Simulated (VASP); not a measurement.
# PtSe2 in VASP: single point with PBE+D3(BJ)

Aim: the single point of PtSe2 with PBE+D3(BJ).

Program: VASP 6.6.1. These are calculated values, not measurements. Logs are shortened: lines on timing, memory, paths and dates and some standing lists are left out, and cuts for length are marked.

## 1. The cell of the first run

The cell holds a slab with vacuum, 3 atoms: a = 3.678 Å, b = 3.678 Å, c = 23.720 Å, α = 90.00°, β = 90.00°, γ = 120.00°.

## 2. Single point, PBE+D3(BJ)

The input, INCAR:

```
  ALGO = Normal
  DIPOL = 0.5 0.5 0.623
  EDIFF = 1E-6
  ENCUT = 400
  GGA = PE
  GGA_COMPAT = False
  IDIPOL = 3
  ISIF = 2
  ISMEAR = 0
  IVDW = 12
  LASPH = True
  LCHARG = False
  LDIPOL = True
  LREAL = False
  LWAVE = False
  NBANDS = 18
  NELM = 120
  NELMDL = -8
  PREC = Accurate
  SIGMA = 0.04
```

The input, KPOINTS:

```
k-points
0
Gamma
  12 12 1
```

The input, POSCAR:

```
PtSe2
1.0
    3.6776833886      0.0000000000      0.0000000000
   -1.8388416943      3.1849672416      0.0000000000
    0.0000000000      0.0000000000     23.7200000000
Se Pt
2 1
Direct
    0.0000000000      0.0000000000      0.5663488687
    0.6666666667      0.3333333333      0.6790993769
    0.3333333333      0.6666666667      0.6224354352
```

Potentials or basis: VASP PAW PBE potentials, release 64 (Se, Pt).

Launch:

```sh
$ cat potpaw_PBE.64/Se/POTCAR potpaw_PBE.64/Pt/POTCAR > POTCAR
$ mpirun -np 1 vasp_std > vasp.out
```

OUTCAR:

```text
EDIFF = 1E-6
   ENCUT = 400
   GGA = PE
   ISIF = 2
   ISMEAR = 0
   IVDW = 12
   LASPH = True
   LREAL = False
   NELM = 120
   NELMDL = -8
   PREC = Accurate
 IVDW          = 12

 ion  position               nearest neighbor table
   1  0.000  0.000  0.566-   3 2.51   3 2.51   3 2.51
   2  0.667  0.333  0.679-   3 2.51   3 2.51   3 2.51
   3  0.333  0.667  0.622-   1 2.51   1 2.51   1 2.51   2 2.51   2 2.51   2 2.51

  LATTYP: Found a hexagonal cell.
 ALAT       =     3.6776833886
 C/A-ratio  =     6.4497123579

  Lattice vectors:

 A1 = (   3.6776833886,   0.0000000000,   0.0000000000)
 A2 = (  -1.8388416943,   3.1849672416,   0.0000000000)
 A3 = (   0.0000000000,   0.0000000000,  23.7200000000)

Analysis of symmetry for initial positions (statically):
=====================================================================
 Subroutine PRICEL returns:
 Original cell was already a primitive cell.

 Routine SETGRP: Setting up the symmetry group for a
 hexagonal supercell.

 Subroutine GETGRP returns: Found  6 space group operations
 (whereof  6 operations were pure point group operations)
 out of a pool of 24 trial point group operations.

The static configuration has the point symmetry C_3v.

Analysis of symmetry for dynamics (positions and initial velocities):
=====================================================================
 Subroutine PRICEL returns:
 Original cell was already a primitive cell.

 Routine SETGRP: Setting up the symmetry group for a
 hexagonal supercell.

 Subroutine GETGRP returns: Found  6 space group operations
 (whereof  6 operations were pure point group operations)
 out of a pool of 24 trial point group operations.

The dynamic configuration has the point symmetry C_3v.

 Subroutine INISYM returns: Found  6 space group operations
 (whereof  6 operations are pure point group operations),
 and found     1 'primitive' translations

----------------------------------------------------------------------------------------

                                     Primitive cell

  volume of cell :     277.8395

  direct lattice vectors                    reciprocal lattice vectors
     3.677683389  0.000000000  0.000000000     0.271910302  0.156987486  0.000000000
    -1.838841694  3.184967242  0.000000000     0.000000000  0.313974972  0.000000000
     0.000000000  0.000000000 23.720000000     0.000000000  0.000000000  0.042158516

  length of vectors
     3.677683389  3.677683389 23.720000000     0.313974972  0.313974972  0.042158516

  position of ions in fractional coordinates (direct lattice)
     0.000000000  0.000000000  0.566348869
     0.666666667  0.333333333  0.679099377
     0.333333333  0.666666667  0.622435435

  ion indices of the primitive-cell ions
   primitive index   ion index
                 1           1
                 2           2
                 3           3

----------------------------------------------------------------------------------------

 KPOINTS: k-points

Automatic generation of k-mesh.
 Grid dimensions read from file:
 generate k-points for:   12   12    1

 Generating k-lattice:

  Cartesian coordinates                     Fractional coordinates (reciprocal lattice)
     0.022659192  0.013082290  0.000000000     0.083333333 -0.000000000  0.000000000
     0.000000000  0.026164581  0.000000000     0.000000000  0.083333333  0.000000000
     0.000000000  0.000000000  0.042158516     0.000000000  0.000000000  1.000000000

  Length of vectors
     0.026164581  0.026164581  0.042158516

  Shift w.r.t. Gamma in fractional coordinates (k-lattice)
     0.000000000  0.000000000  0.000000000

 Subroutine IBZKPT returns following result:
 ===========================================

 Found     19 irreducible k-points:

 Following reciprocal coordinates:
            Coordinates               Weight
  0.000000  0.000000  0.000000      1.000000
  0.083333  0.000000  0.000000      6.000000
  0.166667 -0.000000  0.000000      6.000000
  0.250000 -0.000000  0.000000      6.000000
  0.333333  0.000000  0.000000      6.000000
  0.416667  0.000000  0.000000      6.000000
[... 11 lines left out ...]
  0.333333  0.250000  0.000000     12.000000
  0.333333  0.333333  0.000000      2.000000
   k-points           NKPTS =     19   k-points in BZ     NKDIM =     19   number of bands    NBANDS=     18
   number of dos      NEDOS =    301   number of ions     NIONS =      3
   total plane-waves  NPLWV =  92160
   dimension x,y,z NGX =    24 NGY =   24 NGZ =  160
   dimension x,y,z NGXF=    48 NGYF=   48 NGZF=  320
   ions per type =               2   1
   NGX,Y,Z   is equivalent  to a cutoff of  10.85, 10.85, 11.21 a.u.
   NGXF,Y,Z  is equivalent  to a cutoff of  21.70, 21.70, 22.43 a.u.
 SYSTEM =  unknown system
   PREC   = accura    normal or accurate (medium, high low for compatibility)
   ISTART =      0    job   : 0-new  1-cont  2-samecut
   ICHARG =      2    charge: 1-file 2-atom 10-const
   ISPIN  =      1    spin polarized calculation?
   LNONCOLLINEAR =      F non collinear calculations
   LSORBIT =      F    spin-orbit coupling
   LASPH  =      T    aspherical Exc in radial PAW
   ENCUT  =  400.0 eV  29.40 Ry    5.42 a.u.   6.00  6.00 38.68*2*pi/ulx,y,z
   NELM   =    120;   NELMIN=  2; NELMDL= -8     # of ELM steps
   EDIFF  = 0.1E-05   stopping-criterion for ELM
   LREAL  =      F    real-space projection
   EDIFFG = 0.1E-04   stopping-criterion for IOM
   NSW    =      0    number of steps for IOM
   IBRION =     -1    ionic relax: 0-MD 1-quasi-New 2-CG
   NFREE  =      0    steps in history (QN), initial steepest desc. (CG)
   ISIF   =      2    stress and relaxation
   ISYM   =      2    0-nonsym 1-usesym 2-fastsym
   POTIM  = 0.5000    time-step for ionic-motion
   TEBEG  =    0.0;   TEEND  =   0.0 temperature during run
   PSTRESS=    0.0 pullay stress
   NELECT =      22.0000    total number of electrons
   NUPDOWN=      -1.0000    fix difference up-down
   EMIN   =  10.00;   EMAX   =-10.00  energy-range for DOS
   EFERMI =   0.00;   METHOD = LEGACY
   ISMEAR =     0;   SIGMA  =   0.04  broadening in eV -4-tet -1-fermi 0-gaus
   EFERMI_NEDOS =   21; number of points for ismear=-14 and -15
   IALGO  =     38    algorithm
   IMIX   =      4    mixing-type and parameters
     AMIX     =   0.40;   BMIX     =  1.00
     AMIX_MAG =   1.60;   BMIX_MAG =  1.00
  volume/ion in A,a.u.               =      92.61       624.98
  Fermi-wavevector in a.u.,A,eV,Ry     =   0.702993  1.328464  6.723990  0.494199
  Thomas-Fermi vector in A             =   1.787843
   LORBIT       =      0    0 simple, 1 ext, 2 COOP (PROOUT), +10 PAW based schemes
   GGA     = PE    functional components
   LHFCALC =     F    Hartree Fock is set to
   AEXX    =    0.0000 exact exchange contribution
   IVDW    =    12    specifies the selected vdW correction
   LEPSILON=     F    determine dielectric tensor
   LRPA    =     F    only Hartree local field effects (RPA)
 non-spin polarized calculation
 Gauss-broadening in eV      SIGMA  =   0.04
  energy-cutoff  :      400.00
  volume of cell :      277.84
 maximum number of plane-waves:      5118
 NGX is ok and might be reduce to    24
   NGX = 11   NGY = 11   NGZ = 77

 dipolmoment           0.000000      0.000000     -0.000093 electrons x Angstroem

 number of electron      22.0000000 magnetization

 dipolmoment           0.000000      0.000000      0.000017 electrons x Angstroem

 Free energy of the ion-electron system (eV)
  ---------------------------------------------------
  ext. energy  EPLUGINS =         0.00000000
  ---------------------------------------------------
  free energy    TOTEN  =       -14.26948449 eV

  energy without entropy =      -14.26948449  energy(sigma->0) =      -14.26948449

 E-fermi :  -2.9474     XC(G=0):  -2.8910

 val. band max:       -3.1603148844   @ k =   0.0833   0.0000   0.0000
 cond. band min:      -1.8167255705   @ k =   0.2500  -0.0000   0.0000
 fundamental gap:      1.3435893139
 Fermi energy:        -2.9474468528

 k-point     1 :       0.0000    0.0000    0.0000
  band No.  band energies     occupation
      1     -17.3151      2.00000
      2     -15.5575      2.00000
      3      -8.4586      2.00000
      4      -8.3220      2.00000
      5      -8.3220      2.00000
      6      -6.1260      2.00000
[... 10 lines left out ...]
     17       2.4658      0.00000
     18       3.1838      0.00000

 k-point     2 :       0.0833    0.0000    0.0000
  band No.  band energies     occupation
      1     -17.2380      2.00000
      2     -15.5588      2.00000
      3      -8.3837      2.00000
      4      -8.3404      2.00000
      5      -8.2772      2.00000
      6      -6.2319      2.00000
[... 10 lines left out ...]
     17       2.8705      0.00000
     18       3.3399      0.00000

 k-point     3 :       0.1667   -0.0000    0.0000
  band No.  band energies     occupation
      1     -17.0162      2.00000
      2     -15.5635      2.00000
      3      -8.3858      2.00000
      4      -8.1601      2.00000
      5      -8.1492      2.00000
      6      -6.6230      2.00000
[... 10 lines left out ...]
     17       3.2072      0.00000
     18       3.5693      0.00000

 k-point     4 :       0.2500   -0.0000    0.0000
  band No.  band energies     occupation
      1     -16.6818      2.00000
      2     -15.5729      2.00000
      3      -8.4029      2.00000
      4      -8.0253      2.00000
      5      -7.8762      2.00000
      6      -7.2239      2.00000
[... 270 lines left out ...]
      4      -8.1243      2.00000
      5      -7.6577      2.00000
      6      -7.0080      2.00000
[... 10 lines left out ...]
     17       5.3304      0.00000
     18       5.4195      0.00000

 k-point    18 :       0.3333    0.2500    0.0000
  band No.  band energies     occupation
      1     -15.6816      2.00000
      2     -15.6049      2.00000
      3      -8.7944      2.00000
      4      -8.1622      2.00000
      5      -7.7675      2.00000
      6      -6.8445      2.00000
[... 10 lines left out ...]
     17       5.4855      0.00000
     18       5.9414      0.00000

 k-point    19 :       0.3333    0.3333    0.0000
  band No.  band energies     occupation
      1     -15.6268      2.00000
      2     -15.5947      2.00000
      3      -8.5346      2.00000
      4      -8.1949      2.00000
      5      -8.1746      2.00000
      6      -6.7358      2.00000
[... 10 lines left out ...]
     17       5.5950      0.00000
     18       5.9182      0.00000

------------------------ aborting loop because EDIFF is reached ----------------------------------------

 vacuum level on the upper side and lower side of the slab       (xc-potential included)        -0.007        -0.007

 Edisp (eV)   -0.90910

 E8    (eV) :    -0.4174

  FORCE on cell =-STRESS in cart. coord.  units (eV):
  Direction    XX          YY          ZZ          XY          YZ          ZX
  --------------------------------------------------------------------------------------
  -------------------------------------------------------------------------------------
  Total       0.61497     0.61497     0.09726     0.00000     0.00000     0.00000
  in kB       3.54625     3.54625     0.56088     0.00000     0.00000     0.00000
  external pressure =        2.55 kB  Pullay stress =        0.00 kB

 VOLUME and BASIS-vectors are now :
 -----------------------------------------------------------------------------
  energy-cutoff  :      400.00
  volume of cell :      277.84
      direct lattice vectors                 reciprocal lattice vectors
     3.677683389  0.000000000  0.000000000     0.271910302  0.156987486  0.000000000
    -1.838841694  3.184967242  0.000000000     0.000000000  0.313974972  0.000000000
     0.000000000  0.000000000 23.720000000     0.000000000  0.000000000  0.042158516

 POSITION                                       TOTAL-FORCE (eV/Angst)
 -----------------------------------------------------------------------------------
      0.00000      0.00000     13.43380        -0.000000      0.000000     -0.104610
      1.83884      1.06166     16.10824         0.000000     -0.000000     -0.008997
     -0.00000      2.12331     14.76417         0.000000     -0.000000      0.113607
 -----------------------------------------------------------------------------------
    total drift:                               -0.000000     -0.000000     -0.000997

  FREE ENERGIE OF THE ION-ELECTRON SYSTEM (eV)
  ---------------------------------------------------
  free  energy   TOTEN  =       -15.1785795060 eV

  energy  without entropy=      -15.1785795060  energy(sigma->0) =      -15.17857951

 vacuum level on the upper side and lower side of the slab         2.419         2.420
```

It took 2.6 min on 1 thread of AMD EPYC 7R13, shared host; peak memory 0.3 GiB.

Results:

* Free energy: -15.1786 eV
* Largest force: 0.114 eV/Å
* Band gap on the k mesh: 1.34 eV (least direct gap 1.66 eV)
* Dispersion energy per atom: -0.303 eV

Forces on the atoms (eV/Å):
```
Se   0.000  0.000 -0.105
Se   0.000  0.000 -0.009
Pt   0.000  0.000  0.114
```

Caveat: spin-orbit coupling is left out, which moves the levels of the heavy elements.
